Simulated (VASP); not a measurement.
# AlGaN2 (Pmm2) in VASP: notebook, part 2 of 2

VASP 6.6.1.

## (5) Single point, r2SCAN (uniaxial strain along a: +4.0 %)

Contents of POSCAR:

```
AlGaN2
1.0
    3.2640674822      0.0000000000      0.0000000000
    0.0000000000      3.1071411609      0.0000000000
    0.0000000000      0.0000000000      4.3781331723
Al Ga N
1 1 2
Direct
    0.5000000000      0.5000000000      0.4988884499
    0.0000000000      0.0000000000     -0.0013568447
    0.5000000000      0.0000000000      0.7399991328
    0.0000000000      0.5000000000      0.2624692620
```

Contents of INCAR.step1:

```
ALGO = Normal
EDIFF = 1E-4
ENCUT = 520
GGA = PE
ISMEAR = 0
LASPH = T
LCHARG = F
LREAL = F
LWAVE = T
NBANDS = 21
NELM = 100
PREC = Accurate
SIGMA = 0.02
```

Contents of INCAR.step2:

```
ALGO = Normal
EDIFF = 1E-6
ENCUT = 520
ISIF = 2
ISMEAR = 0
ISTART = 1
LASPH = T
LCHARG = F
LMIXTAU = T
LREAL = F
LWAVE = F
METAGGA = R2SCAN
NBANDS = 21
NELM = 100
PREC = Accurate
SIGMA = 0.02
```

Contents of KPOINTS:

```
k-points
0
Gamma
  8 8 6
```

Potentials or basis: VASP PAW PBE potentials, release 64 (Al, Ga_d, N).

On the command line:

```sh
cat potpaw_PBE.64/Al/POTCAR potpaw_PBE.64/Ga_d/POTCAR potpaw_PBE.64/N/POTCAR > POTCAR
cp INCAR.step1 INCAR
mpirun -np 1 vasp_std > vasp.out
cp INCAR.step2 INCAR
mpirun -np 1 vasp_std > vasp.out
```

OUTCAR:

```text
EDIFF = 1E-6
   ENCUT = 520
   ISIF = 2
   ISMEAR = 0
   ISTART = 1
   LASPH = T
   LREAL = F
   METAGGA = R2SCAN
   NELM = 100
   PREC = Accurate

 ion  position               nearest neighbor table
   1  0.500  0.500  0.499-   3 1.88   3 1.88   4 1.93   4 1.93   2 3.14   2 3.14   2 3.14   2 3.14
                             2 3.14   2 3.14   2 3.14   2 3.14
   2  0.000  0.000  0.999-   4 1.94   4 1.94   3 1.99   3 1.99   1 3.14   1 3.14   1 3.14   1 3.14
                             1 3.14   1 3.14   1 3.14   1 3.14
   3  0.500  0.000  0.740-   1 1.88   1 1.88   2 1.99   2 1.99
   4  0.000  0.500  0.262-   1 1.93   1 1.93   2 1.94   2 1.94

  LATTYP: Found a simple orthorhombic cell.
 ALAT       =     3.1071411609
 B/A-ratio  =     1.0505050505
 C/A-ratio  =     1.4090551235

  Lattice vectors:

 A1 = (   0.0000000000,  -3.1071411609,   0.0000000000)
 A2 = (   3.2640674822,   0.0000000000,   0.0000000000)
 A3 = (   0.0000000000,   0.0000000000,   4.3781331723)

Analysis of symmetry for initial positions (statically):
=====================================================================
[... 170 lines left out ...]
  ext. energy  EPLUGINS =         0.00000000
  ---------------------------------------------------
  free energy    TOTEN  =       -40.99730482 eV

  energy without entropy =      -40.99730482  energy(sigma->0) =      -40.99730482

 E-fermi :   5.4892     XC(G=0): -11.9776

 val. band max:        5.3119083569   @ k =   0.0000   0.0000   0.0000
 cond. band min:       8.3779250616   @ k =   0.0000   0.0000   0.0000
 fundamental gap:      3.0660167047
 Fermi energy:         5.4892486859

 k-point     1 :       0.0000    0.0000    0.0000
  band No.  band energies     occupation
      1     -10.9553      2.00000
      2      -9.4221      2.00000
      3      -8.1428      2.00000
      4      -8.1234      2.00000
      5      -8.0647      2.00000
      6      -7.9097      2.00000
[... 565 lines left out ...]
     20      20.0869      0.00000
     21      20.1072      0.00000

 [... further k-points ...]
[... 5 lines left out ...]
  --------------------------------------------------------------------------------------
  -------------------------------------------------------------------------------------
  Total       -3.7846157      1.4639621     -0.3134346      0.0000000      0.0000000      0.0000000
  in kB     -136.5599323     52.8240067    -11.3096303      0.0000000      0.0000000      0.0000000
  external PRESSURE =     -31.6818520 kB  Pullay stress =       0.0000000 kB

 VOLUME and BASIS-vectors are now :
 -----------------------------------------------------------------------------
  energy-cutoff  :      520.00
  volume of cell :       44.40
      direct lattice vectors                 reciprocal lattice vectors
     3.264067482  0.000000000  0.000000000     0.306366215  0.000000000  0.000000000
     0.000000000  3.107141161  0.000000000     0.000000000  0.321839256  0.000000000
     0.000000000  0.000000000  4.378133172     0.000000000  0.000000000  0.228407853

 POSITION                                       TOTAL-FORCE (eV/Angst)
 -----------------------------------------------------------------------------------
      1.63203      1.55357      2.18420         0.000000      0.000000     -0.221771
      0.00000      0.00000      4.37219         0.000000      0.000000     -0.263321
      1.63203      0.00000      3.23981         0.000000      0.000000      0.156271
      0.00000      1.55357      1.14913         0.000000      0.000000      0.328822
 -----------------------------------------------------------------------------------
    total drift:                                0.000000      0.000000      0.015837

  FREE ENERGIE OF THE ION-ELECTRON SYSTEM (eV)
  ---------------------------------------------------
  free  energy   TOTEN  =       -40.9973048206 eV

  energy  without entropy=      -40.9973048206  energy(sigma->0) =      -40.99730482
```

OUTCAR.step1:

```text
EDIFF = 1E-4
   ENCUT = 520
   GGA = PE
   ISMEAR = 0
[... 808 lines left out ...]
      1.63203      1.55357      2.18420         0.000000      0.000000     -0.242670
      0.00000      0.00000      4.37219         0.000000      0.000000     -0.281839
      1.63203      0.00000      3.23981         0.000000      0.000000      0.147076
      0.00000      1.55357      1.14913         0.000000      0.000000      0.377432
 -----------------------------------------------------------------------------------
    total drift:                                0.000000      0.000000     -0.001147

  FREE ENERGIE OF THE ION-ELECTRON SYSTEM (eV)
  ---------------------------------------------------
  free  energy   TOTEN  =       -26.9235042083 eV

  energy  without entropy=      -26.9235042083  energy(sigma->0) =      -26.92350421
```

Wall time 2.8 min (1 thread of Intel Xeon Platinum 8375C at 2.90GHz (Ice Lake), shared host); peak memory 0.23 GiB.

Results:

- Free energy: -40.9973 eV
- Pressure: -3.2 GPa
- Largest force: 0.329 eV/Å
- Band gap on the k mesh: 3.07 eV, direct

Forces on the atoms (eV/Å):
```
Al   0.000  0.000 -0.222
Ga   0.000  0.000 -0.263
N    0.000  0.000  0.156
N    0.000  0.000  0.329
```

Levels at points of the mesh, in eV from the valence-band top:
| k point | band 10 | band 11 | band 12 | band 13 | band 14 | band 15 | band 16 | band 17 |
| --- | --- | --- | --- | --- | --- | --- | --- | --- |
| (0.00, 0.00, 0.00) | -2.27 | -0.26 | -0.25 | 0.00 | 3.07 | 3.82 | 7.99 | 11.26 |
| (0.50, 0.00, 0.00) | -3.00 | -2.91 | -1.09 | -0.68 | 7.58 | 7.62 | 8.64 | 9.16 |
| (0.00, 0.50, 0.00) | -2.86 | -2.78 | -1.34 | -1.03 | 7.20 | 7.55 | 8.19 | 8.40 |
| (0.50, 0.50, 0.00) | -2.34 | -2.31 | -2.30 | -2.28 | 3.73 | 3.82 | 6.94 | 9.46 |
| (0.00, 0.00, 0.50) | -2.00 | -1.54 | -1.41 | -0.90 | 5.57 | 5.83 | 8.46 | 9.76 |
| (0.50, 0.00, 0.50) | -1.07 | -0.86 | -0.55 | -0.52 | 5.78 | 7.24 | 9.72 | 10.01 |
| (0.00, 0.50, 0.50) | -1.31 | -0.99 | -0.89 | -0.67 | 5.30 | 6.81 | 9.79 | 9.99 |
| (0.50, 0.50, 0.50) | -4.03 | -3.38 | -3.29 | -3.27 | 6.73 | 6.84 | 9.31 | 11.39 |

Caveat: the cell differs from its parent crystal (uniaxial strain along a: +4.0 %); the PAW data sets were made with another functional, which shifts forces and pressure a little.

## (6) Overview

```tsv
cell	gap on the mesh (eV)	pressure (GPa)	largest force (eV/Å)
a = 3.201, b = 3.123, c = 4.400 Å, 4 atoms	3.25	-1.5	0.31
a = 3.201, b = 3.146, c = 4.368 Å, 4 atoms	3.26	-1.7	0.10
a = 3.264, b = 3.153, c = 4.311 Å, 4 atoms	3.13	-3.5	0.09
a = 3.264, b = 3.107, c = 4.378 Å, 4 atoms	3.07	-3.2	0.33
```

Alike in all rows: task single point; level r2SCAN; potentials or basis VASP PAW PBE potentials, release 64 (Al, Ga_d, N); no spin polarisation; k mesh 8 × 8 × 6; cutoff (eV) 520; smearing gaussian 0.02 eV.

Caveats: the PAW data sets were made with another functional, which shifts forces and pressure a little.

Absolute energies hang on the potentials; compare differences alone.
